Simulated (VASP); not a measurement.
# Cr (P6/mmm) in VASP: a series of runs

Cr is run at these levels: PBEsol; tasks: single point, relaxation of cell and atoms.

All numbers are computed with VASP 6.6.1; they aren't measurements. Logs are shortened: lines on timing, memory, paths and dates and some standing lists are left out, and cuts for length are marked.

**1. The cell of the first run**

The structure is hexagonal, space group P6/mmm (No. 191). The conventional cell has a = 4.129 Å, b = 4.129 Å, c = 2.225 Å, α = 90.00°, β = 90.00°, γ = 120.00°. Cr (site symmetry 6/mmm) has 14 Cr at 2.22 to 2.63 Å within 2.9 Å. Within 2.9 Å of Cr (site symmetry -6m2) lie 11 Cr at 2.22 to 2.63 Å.

**2. Single point, PBEsol, collinear spin, ferromagnetic start (volume scaled by 0.96)**

INCAR reads:

```
  PREC = Accurate
  ENCUT = 500
  EDIFF = 1E-6
  ISMEAR = -1
  SIGMA = 0.05
  LREAL = F
  LASPH = T
  NELM = 200
  ALGO = Normal
  ISIF = 2
  LWAVE = F
  LCHARG = F
  ISPIN = 2
  MAGMOM = 1.5 1.5 1.5
  LORBIT = 11
  LMAXMIX = 4
  GGA = PS
  NBANDS = 29
  GGA_COMPAT = F
```

KPOINTS reads:

```
regular mesh
0
Gamma
  10 10 16
```

POSCAR reads:

```
Cr
1.0
    4.1293563799      0.0000000000      0.0000000000
   -2.0646781900      3.5761275263      0.0000000000
    0.0000000000      0.0000000000      2.2246337148
Cr
3
Direct
    0.0000000000      0.0000000000      0.0000000000
    0.3333333333      0.6666666667      0.5000000000
    0.6666666667      0.3333333333      0.5000000000
```

Potentials or basis: VASP PAW PBE potentials, release 64 (Cr_pv).

Command:

```
$ cat potpaw_PBE.64/Cr_pv/POTCAR > POTCAR
$ mpirun -np 1 vasp_std > vasp.out
```

OUTCAR:

```text
PREC = Accurate
   ENCUT = 500
   EDIFF = 1E-6
   ISMEAR = -1
   LREAL = F
   LASPH = T
   NELM = 200
   ISIF = 2
   ISPIN = 2
   LORBIT = 11
   GGA = PS

 ion  position               nearest neighbor table
   1  0.000  0.000  0.000-   2 2.63   3 2.63   2 2.63   3 2.63   3 2.63   3 2.63   2 2.63   2 2.63
                             3 2.63   3 2.63   2 2.63   2 2.63
   2  0.333  0.667  0.500-   3 2.38   3 2.38   3 2.38   1 2.63   1 2.63   1 2.63   1 2.63   1 2.63
                             1 2.63
   3  0.667  0.333  0.500-   2 2.38   2 2.38   2 2.38   1 2.63   1 2.63   1 2.63   1 2.63   1 2.63
                             1 2.63

  LATTYP: Found a hexagonal cell.
 ALAT       =     4.1293563799
 C/A-ratio  =     0.5387361880

  Lattice vectors:

 A1 = (   4.1293563799,   0.0000000000,   0.0000000000)
 A2 = (  -2.0646781900,   3.5761275263,   0.0000000000)
 A3 = (   0.0000000000,   0.0000000000,   2.2246337148)

Analysis of symmetry for initial positions (statically):
=====================================================================
 Subroutine PRICEL returns:
 Original cell was already a primitive cell.

 Routine SETGRP: Setting up the symmetry group for a
 hexagonal supercell.

 Subroutine GETGRP returns: Found 24 space group operations
 (whereof 24 operations were pure point group operations)
 out of a pool of 24 trial point group operations.

The static configuration has the point symmetry D_6h.

Analysis of symmetry for dynamics (positions and initial velocities):
=====================================================================
 Subroutine PRICEL returns:
 Original cell was already a primitive cell.

 Routine SETGRP: Setting up the symmetry group for a
 hexagonal supercell.

 Subroutine GETGRP returns: Found 24 space group operations
 (whereof 24 operations were pure point group operations)
 out of a pool of 24 trial point group operations.

The dynamic configuration has the point symmetry D_6h.

Analysis of structural, dynamic, and magnetic symmetry:
=====================================================================
 Subroutine PRICEL returns:
 Original cell was already a primitive cell.

 Routine SETGRP: Setting up the symmetry group for a
 hexagonal supercell.

 Subroutine GETGRP returns: Found 24 space group operations
 (whereof 24 operations were pure point group operations)
 out of a pool of 24 trial point group operations.

The overall configuration has the point symmetry D_6h.

 Subroutine INISYM returns: Found 24 space group operations
 (whereof 24 operations are pure point group operations),
 and found     1 'primitive' translations

----------------------------------------------------------------------------------------

                                     Primitive cell

  volume of cell :      32.8514

  direct lattice vectors                    reciprocal lattice vectors
     4.129356380  0.000000000  0.000000000     0.242168490  0.139816043  0.000000000
    -2.064678190  3.576127526  0.000000000     0.000000000  0.279632086  0.000000000
     0.000000000  0.000000000  2.224633715     0.000000000  0.000000000  0.449512202

  length of vectors
     4.129356380  4.129356380  2.224633715     0.279632086  0.279632086  0.449512202

  position of ions in fractional coordinates (direct lattice)
     0.000000000  0.000000000  0.000000000
     0.333333333  0.666666667  0.500000000
     0.666666667  0.333333333  0.500000000

  ion indices of the primitive-cell ions
   primitive index   ion index
                 1           1
                 2           2
                 3           3

----------------------------------------------------------------------------------------

 KPOINTS: regular mesh

Automatic generation of k-mesh.
 Grid dimensions read from file:
 generate k-points for:   10   10   16

 Generating k-lattice:

  Cartesian coordinates                     Fractional coordinates (reciprocal lattice)
     0.024216849  0.013981604  0.000000000     0.100000000 -0.000000000  0.000000000
     0.000000000  0.027963209  0.000000000     0.000000000  0.100000000  0.000000000
     0.000000000  0.000000000  0.028094513     0.000000000  0.000000000  0.062500000

  Length of vectors
     0.027963209  0.027963209  0.028094513

  Shift w.r.t. Gamma in fractional coordinates (k-lattice)
     0.000000000  0.000000000  0.000000000

 Subroutine IBZKPT returns following result:
 ===========================================

 Found    126 irreducible k-points:

 Following reciprocal coordinates:
            Coordinates               Weight
  0.000000  0.000000  0.000000      1.000000
  0.100000  0.000000  0.000000      6.000000
  0.200000  0.000000  0.000000      6.000000
  0.300000 -0.000000  0.000000      6.000000
  0.400000  0.000000  0.000000      6.000000
  0.500000  0.000000  0.000000      3.000000
[... 16 lines left out ...]
  0.300000  0.100000  0.062500     24.000000
  0.400000  0.100000  0.062500     24.000000
 [... further k-points ...]
   k-points           NKPTS =    126   k-points in BZ     NKDIM =    126   number of bands    NBANDS=     29
   number of dos      NEDOS =    301   number of ions     NIONS =      3
   total plane-waves  NPLWV =  14400
   dimension x,y,z NGX =    30 NGY =   30 NGZ =   16
   dimension x,y,z NGXF=    60 NGYF=   60 NGZF=   32
   ions per type =               3
   NGX,Y,Z   is equivalent  to a cutoff of  12.08, 12.08, 11.96 a.u.
   NGXF,Y,Z  is equivalent  to a cutoff of  24.16, 24.16, 23.91 a.u.
 SYSTEM =  unknown system
   PREC   = accura    normal or accurate (medium, high low for compatibility)
   ISTART =      0    job   : 0-new  1-cont  2-samecut
   ICHARG =      2    charge: 1-file 2-atom 10-const
   ISPIN  =      2    spin polarized calculation?
   LNONCOLLINEAR =      F non collinear calculations
   LSORBIT =      F    spin-orbit coupling
   LASPH  =      T    aspherical Exc in radial PAW
   ENCUT  =  500.0 eV  36.75 Ry    6.06 a.u.   7.53  7.53  4.06*2*pi/ulx,y,z
   NELM   =    200;   NELMIN=  2; NELMDL= -5     # of ELM steps
   EDIFF  = 0.1E-05   stopping-criterion for ELM
   LREAL  =      F    real-space projection
   EDIFFG = 0.1E-04   stopping-criterion for IOM
   NSW    =      0    number of steps for IOM
   IBRION =     -1    ionic relax: 0-MD 1-quasi-New 2-CG
   NFREE  =      0    steps in history (QN), initial steepest desc. (CG)
   ISIF   =      2    stress and relaxation
   ISYM   =      2    0-nonsym 1-usesym 2-fastsym
   POTIM  = 0.5000    time-step for ionic-motion
   TEBEG  =    0.0;   TEEND  =   0.0 temperature during run
   PSTRESS=    0.0 pullay stress
   NELECT =      36.0000    total number of electrons
   NUPDOWN=      -1.0000    fix difference up-down
   EMIN   =  10.00;   EMAX   =-10.00  energy-range for DOS
   EFERMI =   0.00;   METHOD = LEGACY
   ISMEAR =    -1;   SIGMA  =   0.05  broadening in eV -4-tet -1-fermi 0-gaus
   EFERMI_NEDOS =   21; number of points for ismear=-14 and -15
   IALGO  =     38    algorithm
   IMIX   =      4    mixing-type and parameters
     AMIX     =   0.40;   BMIX     =  1.00
     AMIX_MAG =   1.60;   BMIX_MAG =  1.00
  volume/ion in A,a.u.               =      10.95        73.90
  Fermi-wavevector in a.u.,A,eV,Ry     =   1.687813  3.189504 38.759098  2.848713
  Thomas-Fermi vector in A             =   2.770232
   LORBIT       =     11    0 simple, 1 ext, 2 COOP (PROOUT), +10 PAW based schemes
   GGA     = PS    functional components
   LHFCALC =     F    Hartree Fock is set to
   AEXX    =    0.0000 exact exchange contribution
   IVDW    =     0    specifies the selected vdW correction
   LEPSILON=     F    determine dielectric tensor
   LRPA    =     F    only Hartree local field effects (RPA)
 spin polarized calculation
  energy-cutoff  :      500.00
  volume of cell :       32.85
 maximum number of plane-waves:       855
   NGX = 15   NGY = 15   NGZ =  9

 number of electron      35.9999996 magnetization       0.0002531

 Free energy of the ion-electron system (eV)
  ---------------------------------------------------
  ext. energy  EPLUGINS =         0.00000000
  ---------------------------------------------------
  free energy    TOTEN  =       -29.64676117 eV

  energy without entropy =      -29.60823782  energy(sigma->0) =      -29.62749949

 E-fermi :  11.5249     XC(G=0): -14.1171

 val. band max:       11.5189983639   @ k =   0.3000   0.3000   0.2500
 cond. band min:      11.5276835080   @ k =   0.3000  -0.0000   0.4375
 fundamental gap:      0.0086851441
 Fermi energy:        11.5249317551

 spin component 1

 k-point     1 :       0.0000    0.0000    0.0000
  band No.  band energies     occupation
      1     -31.5234      1.00000
      2     -31.5234      1.00000
      3     -31.4855      1.00000
      4     -31.4855      1.00000
      5     -30.8071      1.00000
      6     -30.8071      1.00000
[... 21 lines left out ...]
     28      19.0400      0.00000
     29      19.7671      0.00000
[... 705 lines left out ...]
 k-point    24 :       0.4000    0.1000    0.0625
  band No.  band energies     occupation
      1     -31.7592      1.00000
      2     -31.4817      1.00000
      3     -31.3549      1.00000
      4     -31.1129      1.00000
      5     -31.0231      1.00000
      6     -30.8676      1.00000
[... 21 lines left out ...]
     28      18.9179      0.00000
     29      19.0392      0.00000

 [... further k-points ...]

 spin component 2

 k-point     1 :       0.0000    0.0000    0.0000
  band No.  band energies     occupation
      1     -31.5232      1.00000
      2     -31.5232      1.00000
      3     -31.4854      1.00000
      4     -31.4854      1.00000
      5     -30.8070      1.00000
      6     -30.8070      1.00000
[... 21 lines left out ...]
     28      19.0402      0.00000
     29      19.7672      0.00000
[... 705 lines left out ...]
 k-point    24 :       0.4000    0.1000    0.0625
  band No.  band energies     occupation
      1     -31.7590      1.00000
      2     -31.4816      1.00000
      3     -31.3548      1.00000
      4     -31.1129      1.00000
      5     -31.0230      1.00000
      6     -30.8674      1.00000
[... 21 lines left out ...]
     28      18.8669      0.00000
     29      19.0398      0.00000

 [... further k-points ...]
[... 5 lines left out ...]
  --------------------------------------------------------------------------------------
  -------------------------------------------------------------------------------------
  Total        2.1390979      2.1390979      2.5959883     -0.0000000     -0.0000000     -0.0000000
  in kB      104.3247540    104.3247540    126.6075009     -0.0000000     -0.0000000     -0.0000000
  external PRESSURE =     111.7523363 kB  Pullay stress =       0.0000000 kB

 VOLUME and BASIS-vectors are now :
 -----------------------------------------------------------------------------
  energy-cutoff  :      500.00
  volume of cell :       32.85
      direct lattice vectors                 reciprocal lattice vectors
     4.129356380  0.000000000  0.000000000     0.242168490  0.139816043  0.000000000
    -2.064678190  3.576127526  0.000000000     0.000000000  0.279632086  0.000000000
     0.000000000  0.000000000  2.224633715     0.000000000  0.000000000  0.449512202

 POSITION                                       TOTAL-FORCE (eV/Angst)
 -----------------------------------------------------------------------------------
      0.00000      0.00000      0.00000         0.000000      0.000000      0.000000
     -0.00000      2.38409      1.11232        -0.000000      0.000000      0.000000
      2.06468      1.19204      1.11232         0.000000      0.000000     -0.000000
 -----------------------------------------------------------------------------------
    total drift:                               -0.000000      0.000000      0.000000

  FREE ENERGIE OF THE ION-ELECTRON SYSTEM (eV)
  ---------------------------------------------------
  free  energy   TOTEN  =       -29.6467611652 eV

  energy  without entropy=      -29.6082378230  energy(sigma->0) =      -29.62749949

 total charge

# of ion       s       p       d       tot
------------------------------------------
    1        0.442   6.434   4.304  11.180
    2        0.453   6.411   4.386  11.250
    3        0.453   6.411   4.386  11.250
--------------------------------------------------
tot          1.348  19.256  13.077  33.681

 magnetization (x)

# of ion       s       p       d       tot
------------------------------------------
    1       -0.000  -0.000  -0.000  -0.000
    2        0.000   0.000   0.000   0.000
    3        0.000   0.000   0.000   0.000
--------------------------------------------------
tot          0.000   0.000   0.000   0.000
```

It took 3.6 min on 1 thread of Intel Xeon 6455B, shared host; peak memory 0.26 GiB.

What came out:

```
Free energy                                           : -29.6468 eV
Pressure                                              : 11.2 GPa
Band gap on the k mesh                                : zero (filled and empty bands overlap)
Net moment                                            : 0.00 μB per cell
Valence electrons inside the program's atomic spheres : Cr 11.18, 11.25
```

Caveat: the cell differs from its parent crystal (volume scaled by 0.96); the starting moments collapsed, and a magnetic state may lie lower; the PAW data sets were made with another functional, which shifts forces and pressure a little.

**3. Single point, PBEsol, collinear spin, ferromagnetic start (volume scaled by 1.04)**

INCAR reads:

```
PREC     = Accurate       # precision mode
ENCUT    = 500            # plane-wave cutoff, eV
EDIFF    = 1E-6           # SCF threshold, eV
ISMEAR   = -1             # smearing method
SIGMA    = 0.05           # smearing width, eV
LREAL    = F              # projectors in reciprocal space
LASPH    = T              # aspherical terms in the spheres
NELM     = 200            # most SCF steps
ALGO     = Normal         # electronic algorithm
ISIF     = 2              # what is computed and relaxed
LWAVE    = F              # write WAVECAR
LCHARG   = T              # write CHGCAR
ISPIN    = 2              # spin polarisation
MAGMOM   = 1.5 1.5 1.5    # initial moments
LORBIT   = 11             # projections on sites
LMAXMIX  = 4              # l up to which the mixer works
GGA      = PS             # functional
LELF     = T              # ELF
LVHAR    = T            
NBANDS   = 29             # bands
GGA_COMPAT= F
```

KPOINTS is that of step 2.

POSCAR reads:

```
Cr
1.0
    4.2410142781      0.0000000000      0.0000000000
   -2.1205071391      3.6728261027      0.0000000000
    0.0000000000      0.0000000000      2.2847878652
Cr
3
Direct
    0.0000000000      0.0000000000      0.0000000000
    0.3333333333      0.6666666667      0.5000000000
    0.6666666667      0.3333333333      0.5000000000
```

Potentials or basis: VASP PAW PBE potentials, release 64 (Cr_pv).

Command:

```
$ cat potpaw_PBE.64/Cr_pv/POTCAR > POTCAR
$ mpirun -np 1 vasp_std > vasp.out
```

Wall time 3.2 min (1 thread of Intel Xeon 6455B, shared host); peak memory 0.28 GiB.

It converged, with:

| Item | Value |
| --- | --- |
| Free energy | -29.6495 eV |
| Pressure | -9.7 GPa |
| Band gap on the k mesh | zero (filled and empty bands overlap) |
| Net moment | 0.00 μB per cell |
| Valence electrons inside the program's atomic spheres | Cr 11.00, 11.07 |

Stress tensor (GPa, compression positive):
```
-9.79  0.00  0.00
 0.00 -9.79  0.00
 0.00  0.00 -9.66
```

Levels at points of the mesh, in eV from the Fermi level:
Spin up:
| k point | band 14 | band 15 | band 16 | band 17 | band 18 | band 19 | band 20 | band 21 | band 22 | band 23 |
| --- | --- | --- | --- | --- | --- | --- | --- | --- | --- | --- |
| (0.00, 0.00, 0.00) | -2.14 | -2.07 | -2.07 | -1.83 | -0.33 | -0.33 | 1.32 | 1.32 | 1.38 | 1.38 |
| (0.50, 0.00, 0.00) | -2.41 | -1.97 | -1.80 | -1.63 | 0.39 | 0.77 | 1.33 | 1.46 | 1.52 | 1.75 |
| (0.00, 0.00, 0.50) | -2.46 | -1.63 | -0.93 | -0.93 | 0.09 | 0.09 | 1.53 | 1.53 | 1.95 | 1.95 |
| (0.50, 0.00, 0.50) | -1.93 | -1.39 | -1.28 | -0.17 | -0.10 | 0.86 | 0.93 | 1.51 | 1.58 | 2.53 |
Spin down:
| k point | band 16 | band 17 | band 18 | band 19 | band 20 | band 21 |
| --- | --- | --- | --- | --- | --- | --- |
| (0.00, 0.00, 0.00) | -2.07 | -1.83 | -0.33 | -0.33 | 1.32 | 1.32 |
| (0.50, 0.00, 0.00) | -1.80 | -1.63 | 0.39 | 0.77 | 1.33 | 1.46 |
| (0.00, 0.00, 0.50) | -0.93 | -0.93 | 0.09 | 0.09 | 1.53 | 1.53 |
| (0.50, 0.00, 0.50) | -1.28 | -0.17 | -0.10 | 0.86 | 0.93 | 1.51 |

Caveat: the cell differs from its parent crystal (volume scaled by 1.04); the starting moments collapsed, and a magnetic state may lie lower; the PAW data sets were made with another functional, which shifts forces and pressure a little.

**4. Relaxation of cell and atoms, PBEsol**

This run uses another cell than the first one, of 11.99 Å³/atom, 1.095 times its volume.

INCAR reads:

```
SYSTEM = Cr
ALGO = Normal
EDIFF = 1E-6
EDIFFG = -0.01
ENCUT = 600
GGA = PS
IBRION = 2
ISIF = 3
ISMEAR = -1
LASPH = .TRUE.
LCHARG = .FALSE.
LREAL = .FALSE.
LWAVE = .FALSE.
NELM = 100
NSW = 80
PREC = Accurate
SIGMA = 0.1
```

KPOINTS reads:

```
k-points
0
G
  9 9 13
  0 0 0
```

POSCAR reads:

```
Cr
1.0
    4.0770582338      0.0000000000      0.0000000000
   -2.0385291169      3.5308360031      0.0000000000
    0.0000000000      0.0000000000      2.4992366973
Cr
3
Direct
    0.0000000000      0.0000000000      0.0000000000
    0.3333333333      0.6666666667      0.5000000000
    0.6666666667      0.3333333333      0.5000000000
```

Command:

```
$ cat potpaw_PBE.64/Cr_pv/POTCAR > POTCAR
$ mpirun -np 1 vasp_std > vasp.out
```

Run time: 3.8 min. Hardware: 1 thread of Intel Xeon 6975P-C (Granite Rapids), shared host; peak memory 0.21 GiB.

The run converged. Its results:

- Free energy: -29.7546 eV
- Relaxed volume: 11.40 Å³/atom
- Relaxed cell: a = 4.183 Å, b = 4.183 Å, c = 2.257 Å, α = 90.00°, β = 90.00°, γ = 120.00°
- Space group after relaxing (to 0.05 Å): P6/mmm (No. 191)
- Energy gained by relaxing: 133.8 meV/atom
- Ionic steps: 9
- Pressure after relaxing: 0.1 GPa
- Band gap on the k mesh: zero (band 18 reaches 11.28 eV, above the bottom of band 19 at 10.58 eV)

The path:
| step | energy change (eV) | largest force (eV/Å) | pressure (GPa) | volume (Å³) |
| --- | --- | --- | --- | --- |
| 1 | 0.0000 | 0.0000 | -10.36 | 35.98 |
| 2 | -0.2545 | 0.0000 | 19.90 | 31.98 |
| 3 | -0.2938 | 0.0000 | 10.84 | 32.89 |
| 4 | -0.2696 | 0.0000 | 4.58 | 33.91 |
| 5 | -0.3847 | 0.0000 | 6.43 | 33.40 |
| 6 | -0.3761 | 0.0000 | -6.97 | 35.18 |
| 7 | -0.4013 | 0.0000 | 0.11 | 34.19 |
| 8 | -0.4013 | 0.0000 | 0.20 | 34.17 |
| 9 | -0.4015 | 0.0000 | 0.06 | 34.20 |

Final structure:
```
Cr
1.0
     4.18268    0.00000    0.00000
    -2.09134    3.62231    0.00000
     0.00000    0.00000    2.25734
Cr
3
Direct
  0.00000 0.00000 0.00000
  0.33333 0.66667 0.50000
  0.66667 0.33333 0.50000
```

Levels at points of the mesh, in eV from the Fermi level:
```
           k point  band 14  band 15  band 16  band 17  band 18  band 19  band 20  band 21  band 22
(0.00, 0.00, 0.00)    -2.23    -2.16    -2.16    -1.91    -0.36    -0.36     1.37     1.37     1.43
```

Caveat: the PAW data sets were made with another functional, which shifts forces and pressure a little; the run has no spin polarisation.
